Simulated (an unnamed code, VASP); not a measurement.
# Two plane-wave programs on Sn

INCAR

```
ALGO     = Fast           # electronic algorithm
EDIFF    = 1E-7           # SCF threshold, eV
ENCUT    = 520            # plane-wave cutoff, eV
GGA      = PS             # functional
ISIF     = 2              # what is computed and relaxed
ISMEAR   = 0              # smearing method
LASPH    = T              # aspherical terms in the spheres
LCHARG   = F              # write CHGCAR
LREAL    = F              # projectors in reciprocal space
LWAVE    = F              # write WAVECAR
NBANDS   = 13             # bands
NELM     = 60             # most SCF steps
PREC     = Accurate       # precision mode
SIGMA    = 0.15           # smearing width, eV
```

KPOINTS

```
k-points
0
Gamma
  20 20 20
```

POSCAR

```
Sn
1.0
   -1.6833755250      1.7311583250      2.4552591000
    1.6833755250     -1.7311583250      2.4552591000
    1.6833755250      1.7311583250     -2.4552591000
Sn
1
Direct
    0.0000000000      0.0000000000      0.0000000000
```

Input for the unnamed code:

```yaml
crystal:
  lattice:
    - [-1.683375525, 1.731158325, 2.4552591]
    - [1.683375525, -1.731158325, 2.4552591]
    - [1.683375525, 1.731158325, -2.4552591]
  atoms:
    - { symbol: Sn, position: [0.0, 0.0, 0.0] }
basis:
  ecutwfc: 420
kpoints:
  mp_grid: { grid: [20, 20, 20] }
hamiltonian:
  xc: pbesol
scf:
  occupations: { method: gaussian, width: 0.15 }
output:
  forces: true
  stress: true
  eigenvalues: true
  write_density: true
  write_potential: true
  elf: true
  volumetric_format: npy
```

Change from the starting cell: strain -0.025 along x and y, +0.050 along z, atoms carried along.

Alike in both runs: task single point; functional PBEsol; k mesh 20 × 20 × 20; occupations gaussian, width 0.15 eV; no spin polarisation.

|  | VASP | unnamed code |
| --- | --- | --- |
| version | VASP 6.6.1 | unnamed code |
| potentials or method | VASP PAW PBE potentials, release 64 (Sn_d) | scalar-relativistic, plane waves, PAW |
| plane-wave cutoff (eV) | 520 | 420 |
| valence electrons in the cell | 14 | 14 |

|  | VASP | unnamed code | unnamed code less VASP |
| --- | --- | --- | --- |
| gap on the k mesh at the Fermi level (eV) | none | none | - |
| pressure (GPa) | -3.5 | -3.5 | +0.05 |
| traceless stress, the component that is largest in VASP (GPa) | -0.30 | -0.30 | 0.000 |

VASP's potentials were made for PBE, not for PBEsol. A gap of «none» marks a metal or a gap that the smearing closes. With one functional, cell and mesh, what is left measures potentials, basis and numerics.

Time and hardware:

|  | unnamed code | VASP |
| --- | --- | --- |
| wall time | 28 s | not given |
| run on | 1 thread | 1 core |
| processor | Arm Neoverse V1 | Intel Xeon 6975P-C (Granite Rapids) |
| launch command | `dft run input.yaml --threads 1 --pin off --max-ram 2560MiB --backend cpu --events-out ev --progress --plain --runs-dir out` | `mpirun -np 1 vasp_std > vasp.out` |

Each run was timed once on a shared host, so it is rough. A run may also have computed things that aren't shown. The unnamed code was a development build. These times show the scale of the cost.
